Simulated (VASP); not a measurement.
# TaAs in VASP: settings compared

The runs below take TaAs through single point, relaxation of the atoms, with PBE, PBEsol-based global hybrid with 25 % exact exchange, PBEsol.

Everything below comes from runs of VASP 6.6.1. Logs are shortened: lines on timing, memory, paths and dates and some standing lists are left out, and cuts for length are marked.

### 1 The cell of the first run

The structure is orthorhombic, space group Fdd2 (No. 43). The conventional cell has a = 4.846 Å, b = 4.894 Å, c = 11.736 Å, α = 90.00°, β = 90.00°, γ = 90.00°. Ta (site symmetry 2) has 6 As at 2.61 to 2.63 Å and 8 Ta at 3.40 to 3.44 Å within 3.5 Å. As (site symmetry 2) has 6 Ta at 2.61 to 2.63 Å and 8 As at 3.40 to 3.44 Å within 3.5 Å.

### 2 Single point, PBE

INCAR

```
PREC = Accurate
ENCUT = 520
EDIFF = 1E-6
ISMEAR = -1
SIGMA = 0.05
LREAL = F
LASPH = T
NELM = 60
ALGO = Normal
ISIF = 2
LWAVE = F
LCHARG = F
GGA = PE
NBANDS = 24
```

KPOINTS

```
regular mesh
0
Gamma
  9 9 9
```

POSCAR

```
TaAs
1.0
   -1.7304224290      1.7304224290      5.8679415361
    1.7304224290     -1.7304224290      5.8679415361
    1.7132042954      1.7132042954     -5.8679415361
Ta As
2 2
Direct
    0.5000372612      0.5000372612      0.0000000000
    0.2500372612      0.7500372612      0.5000000000
    0.0825621588      0.0825621588      0.0000000000
    0.8325621588      0.3325621588      0.5000000000
```

Potentials or basis: VASP PAW PBE potentials, release 64 (Ta_pv, As).

Run with:

```bash
cat potpaw_PBE.64/Ta_pv/POTCAR potpaw_PBE.64/As/POTCAR > POTCAR
mpirun -np 1 vasp_std > vasp.out
```

OUTCAR:

```text
PREC = Accurate
   ENCUT = 520
   EDIFF = 1E-6
   ISMEAR = -1
   LREAL = F
   LASPH = T
   NELM = 60
   ISIF = 2
   GGA = PE

 ion  position               nearest neighbor table
   1  0.500  0.500  0.000-   3 2.61   3 2.61   4 2.61   4 2.61   3 2.63   3 2.63   2 3.40   2 3.40
                             2 3.40   2 3.40
   2  0.250  0.750  0.500-   4 2.61   4 2.61   3 2.61   3 2.61   4 2.63   4 2.63   1 3.40   1 3.40
                             1 3.40   1 3.40
   3  0.083  0.083  0.000-   1 2.61   1 2.61   2 2.61   2 2.61   1 2.63   1 2.63
   4  0.833  0.333  0.500-   2 2.61   2 2.61   1 2.61   1 2.61   2 2.63   2 2.63

  LATTYP: Found a face centered orthorhombic cell.
 ALAT       =     4.8456734993
 B/A-ratio  =     1.0100502512
 C/A-ratio  =     2.4219302175

  Lattice vectors:

 A1 = (  -1.7304224290,   1.7304224290,   5.8679415361)
 A2 = (   1.7132042954,   1.7132042954,   5.8679415361)
 A3 = (  -0.0172181336,   3.4436267244,   0.0000000000)

Analysis of symmetry for initial positions (statically):
=====================================================================
 Subroutine PRICEL returns:
 Original cell was already a primitive cell.

 Routine SETGRP: Setting up the symmetry group for a
 face centered orthorhombic supercell.

 Subroutine GETGRP returns: Found  4 space group operations
 (whereof  2 operations were pure point group operations)
 out of a pool of  8 trial point group operations.

The static configuration has the point symmetry C_2 .
 The point group associated with its full space group is C_2v.

Analysis of symmetry for dynamics (positions and initial velocities):
=====================================================================
 Subroutine PRICEL returns:
 Original cell was already a primitive cell.

 Routine SETGRP: Setting up the symmetry group for a
 face centered orthorhombic supercell.

 Subroutine GETGRP returns: Found  4 space group operations
 (whereof  2 operations were pure point group operations)
 out of a pool of  8 trial point group operations.

The dynamic configuration has the point symmetry C_2 .
 The point group associated with its full space group is C_2v.

 Subroutine INISYM returns: Found  4 space group operations
 (whereof  2 operations are pure point group operations),
 and found     1 'primitive' translations

----------------------------------------------------------------------------------------

                                     Primitive cell

  volume of cell :      69.5836

  direct lattice vectors                    reciprocal lattice vectors
    -1.730422429  1.730422429  5.867941536     0.001451994  0.290398780  0.085208756
     1.730422429 -1.730422429  5.867941536     0.290398780  0.001451994  0.085208756
     1.713204295  1.713204295 -5.867941536     0.291850774  0.291850774  0.000000000

  length of vectors
     6.357787464  6.357787464  6.348454598     0.302645159  0.302645159  0.412739323

  position of ions in fractional coordinates (direct lattice)
     0.500037261  0.500037261  0.000000000
     0.250037261  0.750037261  0.500000000
     0.082562159  0.082562159  0.000000000
     0.832562159  0.332562159  0.500000000

  ion indices of the primitive-cell ions
   primitive index   ion index
                 1           1
                 2           2
                 3           3
                 4           4

----------------------------------------------------------------------------------------

 KPOINTS: regular mesh

Automatic generation of k-mesh.
 Grid dimensions read from file:
 generate k-points for:    9    9    9

 Generating k-lattice:

  Cartesian coordinates                     Fractional coordinates (reciprocal lattice)
     0.000161333  0.032266531  0.009467640     0.111111111  0.000000000 -0.000000000
     0.032266531  0.000161333  0.009467640     0.000000000  0.111111111 -0.000000000
     0.032427864  0.032427864  0.000000000     0.000000000  0.000000000  0.111111111

  Length of vectors
     0.033627240  0.033627240  0.045859925

  Shift w.r.t. Gamma in fractional coordinates (k-lattice)
     0.000000000  0.000000000  0.000000000

 Subroutine IBZKPT returns following result:
 ===========================================

 Found    125 irreducible k-points:

 Following reciprocal coordinates:
            Coordinates               Weight
  0.000000  0.000000  0.000000      1.000000
  0.111111 -0.000000  0.000000      8.000000
  0.222222  0.000000 -0.000000      8.000000
  0.333333 -0.000000  0.000000      8.000000
  0.444444  0.000000 -0.000000      8.000000
  0.111111  0.111111  0.000000      4.000000
[... 16 lines left out ...]
 -0.333333  0.333333  0.000000      2.000000
  0.444444  0.444444  0.000000      4.000000
 [... further k-points ...]
   k-points           NKPTS =    125   k-points in BZ     NKDIM =    125   number of bands    NBANDS=     24
   number of dos      NEDOS =    301   number of ions     NIONS =      4
   total plane-waves  NPLWV = 110592
   dimension x,y,z NGX =    48 NGY =   48 NGZ =   48
   dimension x,y,z NGXF=    96 NGYF=   96 NGZF=   96
   ions per type =               2   2
   NGX,Y,Z   is equivalent  to a cutoff of  12.55, 12.55, 12.57 a.u.
   NGXF,Y,Z  is equivalent  to a cutoff of  25.10, 25.10, 25.14 a.u.
 SYSTEM =  unknown system
   PREC   = accura    normal or accurate (medium, high low for compatibility)
   ISTART =      0    job   : 0-new  1-cont  2-samecut
   ICHARG =      2    charge: 1-file 2-atom 10-const
   ISPIN  =      1    spin polarized calculation?
   LNONCOLLINEAR =      F non collinear calculations
   LSORBIT =      F    spin-orbit coupling
   LASPH  =      T    aspherical Exc in radial PAW
   ENCUT  =  520.0 eV  38.22 Ry    6.18 a.u.  11.82 11.82 11.80*2*pi/ulx,y,z
   NELM   =     60;   NELMIN=  2; NELMDL= -5     # of ELM steps
   EDIFF  = 0.1E-05   stopping-criterion for ELM
   LREAL  =      F    real-space projection
   EDIFFG = 0.1E-04   stopping-criterion for IOM
   NSW    =      0    number of steps for IOM
   IBRION =     -1    ionic relax: 0-MD 1-quasi-New 2-CG
   NFREE  =      0    steps in history (QN), initial steepest desc. (CG)
   ISIF   =      2    stress and relaxation
   ISYM   =      2    0-nonsym 1-usesym 2-fastsym
   POTIM  = 0.5000    time-step for ionic-motion
   TEBEG  =    0.0;   TEEND  =   0.0 temperature during run
   PSTRESS=    0.0 pullay stress
   NELECT =      32.0000    total number of electrons
   NUPDOWN=      -1.0000    fix difference up-down
   EMIN   =  10.00;   EMAX   =-10.00  energy-range for DOS
   EFERMI =   0.00;   METHOD = LEGACY
   ISMEAR =    -1;   SIGMA  =   0.05  broadening in eV -4-tet -1-fermi 0-gaus
   EFERMI_NEDOS =   21; number of points for ismear=-14 and -15
   IALGO  =     38    algorithm
   IMIX   =      4    mixing-type and parameters
     AMIX     =   0.40;   BMIX     =  1.00
     AMIX_MAG =   1.60;   BMIX_MAG =  1.00
  volume/ion in A,a.u.               =      17.40       117.39
  Fermi-wavevector in a.u.,A,eV,Ry     =   1.263637  2.387928 21.725504  1.596779
  Thomas-Fermi vector in A             =   2.396984
   LORBIT       =      0    0 simple, 1 ext, 2 COOP (PROOUT), +10 PAW based schemes
   GGA     = PE    functional components
   LHFCALC =     F    Hartree Fock is set to
   AEXX    =    0.0000 exact exchange contribution
   IVDW    =     0    specifies the selected vdW correction
   LEPSILON=     F    determine dielectric tensor
   LRPA    =     F    only Hartree local field effects (RPA)
 non-spin polarized calculation
  energy-cutoff  :      520.00
  volume of cell :       69.58
 maximum number of plane-waves:      1891
   NGX = 23   NGY = 23   NGZ = 23

 number of electron      32.0000002 magnetization

 Free energy of the ion-electron system (eV)
  ---------------------------------------------------
  ext. energy  EPLUGINS =         0.00000000
  ---------------------------------------------------
  free energy    TOTEN  =       -35.09797862 eV

  energy without entropy =      -35.09188101  energy(sigma->0) =      -35.09492982

 E-fermi :   6.9772     XC(G=0): -11.9088

 val. band max:        6.9557471095   @ k =  -0.1111  -0.4444   0.1111
 cond. band min:       6.9826759513   @ k =  -0.3333   0.4444   0.3333
 fundamental gap:      0.0269288418
 Fermi energy:         6.9771559892

 k-point     1 :       0.0000    0.0000    0.0000
  band No.  band energies     occupation
      1     -28.0082      2.00000
      2     -27.9661      2.00000
      3     -27.9646      2.00000
      4     -27.8187      2.00000
      5     -27.8181      2.00000
      6     -27.7720      2.00000
[... 16 lines left out ...]
     23      11.0543      0.00000
     24      11.0882      0.00000

 k-point     2 :       0.1111   -0.0000    0.0000
  band No.  band energies     occupation
      1     -28.0053      2.00000
      2     -27.9804      2.00000
      3     -27.9636      2.00000
      4     -27.8366      2.00000
      5     -27.8163      2.00000
      6     -27.7739      2.00000
[... 16 lines left out ...]
     23      10.8413      0.00000
     24      11.6253      0.00000

 k-point     3 :       0.2222    0.0000   -0.0000
  band No.  band energies     occupation
      1     -28.0399      2.00000
      2     -27.9758      2.00000
      3     -27.9592      2.00000
      4     -27.8796      2.00000
      5     -27.8109      2.00000
      6     -27.7817      2.00000
[... 16 lines left out ...]
     23      11.3967      0.00000
     24      12.7207      0.00000
[... 514 lines left out ...]
 k-point    23 :      -0.3333    0.3333    0.0000
  band No.  band energies     occupation
      1     -28.0759      2.00000
      2     -28.0754      2.00000
      3     -27.9362      2.00000
      4     -27.9206      2.00000
      5     -27.8846      2.00000
      6     -27.7932      2.00000
[... 16 lines left out ...]
     23      11.4331      0.00000
     24      12.7022      0.00000

 k-point    24 :       0.4444    0.4444    0.0000
  band No.  band energies     occupation
      1     -28.1048      2.00000
      2     -28.1044      2.00000
      3     -27.9465      2.00000
      4     -27.9459      2.00000
      5     -27.8405      2.00000
      6     -27.8347      2.00000
[... 16 lines left out ...]
     23      11.4076      0.00000
     24      11.6051      0.00000

 [... further k-points ...]

------------------------ aborting loop because EDIFF is reached ----------------------------------------

  FORCE on cell =-STRESS in cart. coord.  units (eV):
  Direction    XX          YY          ZZ          XY          YZ          ZX
  --------------------------------------------------------------------------------------
  -------------------------------------------------------------------------------------
  Total        1.3123172      1.3123172      0.8283018      0.8100922      0.0000000      0.0000000
  in kB       30.2163741     30.2163741     19.0718191     18.6525395      0.0000000      0.0000000
  external PRESSURE =      26.5015224 kB  Pullay stress =       0.0000000 kB

 VOLUME and BASIS-vectors are now :
 -----------------------------------------------------------------------------
  energy-cutoff  :      520.00
  volume of cell :       69.58
      direct lattice vectors                 reciprocal lattice vectors
    -1.730422429  1.730422429  5.867941536     0.001451994  0.290398780  0.085208756
     1.730422429 -1.730422429  5.867941536     0.290398780  0.001451994  0.085208756
     1.713204295  1.713204295 -5.867941536     0.291850774  0.291850774  0.000000000

 POSITION                                       TOTAL-FORCE (eV/Angst)
 -----------------------------------------------------------------------------------
      0.00000      0.00000      5.86838        -0.000000     -0.000000      0.001605
      1.72181     -0.00861      2.93441         0.000000      0.000000      0.001605
      0.00000      0.00000      0.96894         0.000000     -0.000000     -0.001605
     -0.00861      1.72181      3.90291        -0.000000      0.000000     -0.001605
 -----------------------------------------------------------------------------------
    total drift:                                0.000000      0.000000     -0.000063

  FREE ENERGIE OF THE ION-ELECTRON SYSTEM (eV)
  ---------------------------------------------------
  free  energy   TOTEN  =       -35.0979786234 eV

  energy  without entropy=      -35.0918810088  energy(sigma->0) =      -35.09492982
```

Run time: 9.5 min. Hardware: 1 thread of Intel Xeon 6975P-C (Granite Rapids), shared host; peak memory 0.44 GiB.

Results:

| Item | Value |
| --- | --- |
| Free energy | -35.0980 eV |
| Pressure | 2.7 GPa |
| Band gap on the k mesh | 0.01 eV (least direct gap 0.04 eV) |

Caveat: the smearing spreads over this small gap; spin-orbit coupling is left out, which moves the levels of the heavy elements. A k mesh can miss the band edges.

### 3 Single point, PBE

INCAR

```
SYSTEM = TaAs
  ALGO = Normal
  EDIFF = 1E-7
  ENCUT = 520
  GGA = PE
  ISIF = 2
  ISMEAR = -1
  LASPH = .True.
  LCHARG = .False.
  LREAL = .False.
  LWAVE = .False.
  NBANDS = 24
  NELM = 60
  PREC = Accurate
  SIGMA = 0.05
```

KPOINTS

```
k-points
0
Gamma
  9 9 9
  0 0 0
```

POSCAR

```
TaAs
1.0
   -1.7132042954      1.7132042954      5.8679415361
    1.7132042954     -1.7132042954      5.8679415361
    1.7304224290      1.7304224290     -5.8679415361
Ta As
2 2
Direct
    0.5000372613      0.5000372613      0.0000000000
    0.2500372613      0.7500372613      0.5000000000
    0.0825621587      0.0825621587      0.0000000000
    0.8325621587      0.3325621587      0.5000000000
```

Potentials or basis: VASP PAW PBE potentials, release 64 (Ta_pv, As).

Run with:

```bash
cat potpaw_PBE.64/Ta_pv/POTCAR potpaw_PBE.64/As/POTCAR > POTCAR
mpirun -np 1 vasp_std > vasp.out
```

Run time: 8.7 min. Hardware: 1 thread of Intel Xeon 6975P-C (Granite Rapids), shared host; peak memory 0.43 GiB.

It converged, with:

| Quantity | Value |
| --- | --- |
| Free energy | -35.0980 eV |
| Pressure | 2.7 GPa |
| Band gap on the k mesh | 0.01 eV (least direct gap 0.04 eV) |

Stress tensor (GPa, compression positive):
```
 3.02 -1.87  0.00
-1.87  3.02  0.00
 0.00  0.00  1.91
```

Levels at points of the mesh, in eV from the valence-band top:
```
           k point  band 12  band 13  band 14  band 15  band 16  band 17  band 18  band 19  band 20  band 21
(0.00, 0.00, 0.00)    -2.43    -2.36    -1.96    -1.69    -1.58     0.91     1.57     2.32     3.04     3.14
```

Caveat: the smearing spreads over this small gap; spin-orbit coupling is left out, which moves the levels of the heavy elements. A k mesh can miss the band edges.

(Part 1 of 3 ends here.)

The gap in the log of VASP goes by the Fermi energy; the results here count the filled bands.